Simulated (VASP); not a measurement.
# GaSb (F-43m) in VASP: further runs, part 2 of 2

VASP 6.6.1. Earlier steps stand in the parts before.

### Step 3. Single point, r2SCAN0

This run uses another cell than the first one, of 28.62 Å³/atom.

File POSCAR:

```
GaSb
1.0
    0.0000000000      3.0590000000      3.0590000000
    3.0590000000      0.0000000000      3.0590000000
    3.0590000000      3.0590000000      0.0000000000
Sb Ga
1 1
Direct
    0.7500000000      0.7500000000      0.7500000000
    0.0000000000      0.0000000000      0.0000000000
```

File INCAR.step1:

```
PREC     = Accurate       # precision mode
ENCUT    = 520            # plane-wave cutoff, eV
EDIFF    = 1E-5           # SCF threshold, eV
ISMEAR   = -1             # smearing method
SIGMA    = 0.05           # smearing width, eV
LREAL    = False          # projectors in reciprocal space
LASPH    = True           # aspherical terms in the spheres
NELM     = 60             # most SCF steps
ALGO     = Normal         # electronic algorithm
ISIF     = 2              # what is computed and relaxed
LWAVE    = True           # write WAVECAR
LCHARG   = False          # write CHGCAR
GGA      = PE             # functional
NBANDS   = 16             # bands
```

File INCAR.step2:

```
PREC     = Accurate       # precision mode
ENCUT    = 520            # plane-wave cutoff, eV
EDIFF    = 1E-6           # SCF threshold, eV
ISMEAR   = -1             # smearing method
SIGMA    = 0.05           # smearing width, eV
LREAL    = False          # projectors in reciprocal space
LASPH    = True           # aspherical terms in the spheres
NELM     = 60             # most SCF steps
ALGO     = Normal         # electronic algorithm
ISIF     = 2              # what is computed and relaxed
LWAVE    = False          # write WAVECAR
LCHARG   = False          # write CHGCAR
METAGGA  = R2SCAN         # meta-GGA
LHFCALC  = True           # exact exchange
AEXX     = 0.25           # exact-exchange fraction
LMIXTAU  = True         
PRECFOCK = Normal       
ISTART   = 1            
NBANDS   = 16             # bands
```

File KPOINTS:

```
Automatic mesh
0
Gamma
  4 4 4
```

Potentials or basis: VASP PAW PBE potentials, release 64 (Sb, Ga_d).

Run with:

```console
cat potpaw_PBE.64/Sb/POTCAR potpaw_PBE.64/Ga_d/POTCAR > POTCAR
cp INCAR.step1 INCAR
mpirun -np 1 vasp_std > vasp.out
cp INCAR.step2 INCAR
mpirun -np 1 vasp_std > vasp.out
```

Run time: 11 min. Hardware: 1 thread of AMD EPYC 9R45 (Zen 5), shared host; peak memory 0.18 GiB.

It converged, with:

* Free energy: -32.6462 eV
* Pressure: -1.1 GPa
* Band gap on the k mesh: 1.81 eV

Levels at points of the mesh, in eV from the valence-band top:
| k point | band 5 | band 6 | band 7 | band 8 | band 9 | band 10 | band 11 | band 12 | band 13 | band 14 |
| --- | --- | --- | --- | --- | --- | --- | --- | --- | --- | --- |
| (0.00, 0.00, 0.00) | -18.04 | -12.91 | 0.00 | 0.00 | 0.00 | 1.81 | 4.32 | 4.32 | 4.32 | 7.71 |
| (0.50, 0.00, 0.00) | -18.04 | -11.05 | -7.11 | -1.29 | -1.29 | 1.94 | 5.37 | 5.37 | 8.30 | 11.51 |
| (0.50, 0.50, 0.00) | -18.03 | -10.08 | -7.60 | -2.90 | -2.90 | 2.33 | 2.66 | 11.01 | 11.02 | 12.43 |

Caveat: the k points lie up to 0.44 Å⁻¹ apart; the PAW data sets were made with another functional, which shifts forces and pressure a little; spin-orbit coupling is left out, which moves the levels of the heavy elements. A k mesh can miss the band edges.

### Step 4. Single point, r2SCAN0

This run uses another cell than the first one, of 29.20 Å³/atom.

File POSCAR:

```
GaSb
1.0
    0.0000000000      3.0792588685      3.0792588685
    3.0792588685      0.0000000000      3.0792588685
    3.0792588685      3.0792588685      0.0000000000
Sb Ga
1 1
Direct
    0.7500000000      0.7500000000      0.7500000000
    0.0000000000      0.0000000000      0.0000000000
```

File INCAR.step1:

```
PREC = Accurate
ENCUT = 520
EDIFF = 1E-5
ISMEAR = -1
SIGMA = 0.05
LREAL = F
LASPH = T
NELM = 80
ALGO = Normal
ISIF = 2
LWAVE = T
GGA = PE
NBANDS = 16
```

File INCAR.step2:

```
PREC = Accurate
ENCUT = 520
EDIFF = 1E-6
ISMEAR = -1
SIGMA = 0.05
LREAL = F
LASPH = T
NELM = 80
ALGO = Normal
ISIF = 2
LWAVE = F
LCHARG = T
METAGGA = R2SCAN
LHFCALC = T
AEXX = 0.25
LMIXTAU = T
PRECFOCK = Normal
LELF = T
LVHAR = T
ISTART = 1
NBANDS = 16
```

KPOINTS is that of step 3.

Run with:

```console
cat potpaw_PBE.64/Sb/POTCAR potpaw_PBE.64/Ga_d/POTCAR > POTCAR
cp INCAR.step1 INCAR
mpirun -np 1 vasp_std > vasp.out
cp INCAR.step2 INCAR
mpirun -np 1 vasp_std > vasp.out
```

It took 11 min on 1 thread of AMD EPYC 9R45 (Zen 5), shared host; peak memory 0.18 GiB.

It converged, with:

```yaml
Free_energy: -32.6343 eV
Pressure: -2.2 GPa
Band_gap_on_the_k_mesh: 1.64 eV
```

Levels at points of the mesh, in eV from the valence-band top:
| k point | band 6 | band 7 | band 8 | band 9 | band 10 | band 11 | band 12 | band 13 |
| --- | --- | --- | --- | --- | --- | --- | --- | --- |
| (0.00, 0.00, 0.00) | -12.77 | 0.00 | 0.00 | 0.00 | 1.64 | 4.33 | 4.33 | 4.33 |
| (0.50, 0.00, 0.00) | -10.96 | -7.00 | -1.26 | -1.26 | 1.89 | 5.37 | 5.37 | 8.30 |
| (0.50, 0.50, 0.00) | -10.02 | -7.50 | -2.82 | -2.82 | 2.34 | 2.69 | 10.87 | 10.87 |

Caveat: the k points lie up to 0.44 Å⁻¹ apart; the PAW data sets were made with another functional, which shifts forces and pressure a little; spin-orbit coupling is left out, which moves the levels of the heavy elements.

### Step 5. Single point, r2SCAN, non-collinear spin, zero start, spin-orbit coupling

This run uses another cell than the first one, of 29.77 Å³/atom.

File POSCAR:

```
GaSb
1.0
    0.0000000000      3.0992546163      3.0992546163
    3.0992546163      0.0000000000      3.0992546163
    3.0992546163      3.0992546163      0.0000000000
Sb Ga
1 1
Direct
    0.7500000000      0.7500000000      0.7500000000
    0.0000000000      0.0000000000      0.0000000000
```

File INCAR.step1:

```
PREC     = Accurate       # precision mode
ENCUT    = 520            # plane-wave cutoff, eV
ISMEAR   = -1             # smearing method
SIGMA    = 0.05           # smearing width, eV
LREAL    = False          # projectors in reciprocal space
LASPH    = True           # aspherical terms in the spheres
NELM     = 150            # most SCF steps
MAGMOM   = 0 0 0 0 0 0    # initial moments
LSORBIT  = True           # spin-orbit coupling
GGA_COMPAT= False        
NBANDS   = 30             # bands
GGA      = PE             # functional
ALGO     = Normal         # electronic algorithm
EDIFF    = 1E-4           # SCF threshold, eV
LWAVE    = True           # write WAVECAR
LCHARG   = False          # write CHGCAR
```

File INCAR.step2:

```
PREC     = Accurate       # precision mode
ENCUT    = 520            # plane-wave cutoff, eV
EDIFF    = 1E-6           # SCF threshold, eV
ISMEAR   = -1             # smearing method
SIGMA    = 0.05           # smearing width, eV
LREAL    = False          # projectors in reciprocal space
LASPH    = True           # aspherical terms in the spheres
NELM     = 150            # most SCF steps
ALGO     = Normal         # electronic algorithm
ISIF     = 2              # what is computed and relaxed
LWAVE    = False          # write WAVECAR
LCHARG   = False          # write CHGCAR
MAGMOM   = 0 0 0 0 0 0    # initial moments
LORBIT   = 11             # projections on sites
LSORBIT  = True           # spin-orbit coupling
GGA_COMPAT= False        
LORBMOM  = True         
METAGGA  = R2SCAN         # meta-GGA
LMIXTAU  = True         
NBANDS   = 30             # bands
ISTART   = 1
```

File KPOINTS:

```
Automatic mesh
0
Gamma
  8 8 8
```

Run with:

```console
cat potpaw_PBE.64/Sb/POTCAR potpaw_PBE.64/Ga_d/POTCAR > POTCAR
cp INCAR.step1 INCAR
mpirun -np 1 vasp_ncl > vasp.out
cp INCAR.step2 INCAR
mpirun -np 1 vasp_ncl > vasp.out
```

It took 12 min on 1 thread of AMD EPYC 9R45 (Zen 5), shared host; peak memory 0.49 GiB.

It converged, with:

```yaml
Free_energy: -37.6554 eV
Pressure: -1.4 GPa
Net_moment: 0.00 μB per cell
Valence_electrons_inside_the_program's_atomic_spheres: Sb 2.47; Ga 11.57
```

Moments on the atoms (μB; x, y, z):
```
Sb  0.00 0.00 0.00
Ga  0.00 0.00 0.00
```

Caveat: the PAW data sets were made with another functional, which shifts forces and pressure a little.

### Step 6. Overview

```csv
level,spin,cell,k mesh,grid for exact exchange (PRECFOCK),share of exact exchange,gap on the mesh (eV),pressure (GPa)
r2SCAN0,off,"a = 4.297 Å, angles 60.0°, 2 atoms",4 × 4 × 4,Normal,0.25,1.99,0.1
r2SCAN0,off,"a = 4.326 Å, angles 60.0°, 2 atoms",4 × 4 × 4,Normal,0.25,1.81,-1.1
r2SCAN0,off,"a = 4.355 Å, angles 60.0°, 2 atoms",4 × 4 × 4,Normal,0.25,1.64,-2.2
r2SCAN,"non-collinear, zero start, SOC","a = 4.383 Å, angles 60.0°, 2 atoms",8 × 8 × 8,-,-,-,-1.4
```

Alike in all rows: task single point; potentials or basis VASP PAW PBE potentials, release 64 (Sb, Ga_d); cutoff (eV) 520; smearing fermi-dirac 0.05 eV.

Caveats: some runs use coarse meshes; the PAW data sets were made with another functional, which shifts forces and pressure a little; spin-orbit coupling is left out, which moves the levels of the heavy elements (at least some runs).

Absolute energies hang on the potentials; compare differences alone.
